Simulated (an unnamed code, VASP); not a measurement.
# One calculation of Sn2TeO, two programs

```xyz
8
Lattice="3.9600 0.0000 0.0000 -1.9800 3.4294 0.0000 0.0000 0.0000 14.3097" Properties=species:S:1:pos:R:3 pbc="T T T"
Sn    1.9800    1.1431    5.0432
Sn    0.0000    2.2863    9.2665
Sn    0.0000    2.2863   12.1981
Sn    1.9800    1.1431    2.1116
Te    0.0000    0.0000    0.0000
Te    0.0000    0.0000    7.1549
O     1.9800    1.1431   10.7323
O     0.0000    2.2863    3.5774
```

Change from the starting cell: species swapped into the YSnPt2 type (P6_3/mmc, No. 194).

Alike in both runs: functional PBE; k mesh 12 × 12 × 4; occupations gaussian, width 0.1 eV; no spin polarisation.

The unnamed code relaxed the structure, and its values are those at the end. VASP's run is a single point on that final structure, the one shown.

|  | VASP | unnamed code |
| --- | --- | --- |
| version | VASP 6.6.1 | unnamed code |
| potentials or method | VASP PAW PBE potentials, release 64 (Sn_d, Te, O) | scalar-relativistic, plane waves, PAW |
| plane-wave cutoff (eV) | 520 | 420 |
| valence electrons in the cell | 80 | 100 |

|  | VASP | unnamed code | unnamed code less VASP |
| --- | --- | --- | --- |
| gap on the k mesh at the Fermi level (eV) | none | none | - |
| pressure (GPa) | 0.0 | 0.0 | +0.03 |

A gap of «none» marks a metal or a gap that the smearing closes. With one functional, cell and mesh, what is left measures potentials, basis and numerics. VASP's potentials hold 80 valence electrons a cell and the unnamed code's 100, so a difference there can come from the potentials and not from the codes.

Spin-orbit coupling is off throughout.

Cost of the runs:

|  | unnamed code | VASP |
| --- | --- | --- |
| wall time | 169 s | not given |
| run on | 1 thread | 1 core |
| processor | Arm Neoverse V1 | Intel Xeon 8259CL |
| launch command | `dft run input.yaml --threads 1 --pin off --max-ram 2560MiB --backend cpu --events-out ev --progress --plain --runs-dir out` | `mpirun -np 1 vasp_std > vasp.out` |

Each run was timed once on a host shared with other jobs, which can slow it. The unnamed code's time covers its whole relaxation, of 4 steps. The unnamed code was a development build. These times show the scale of the cost.
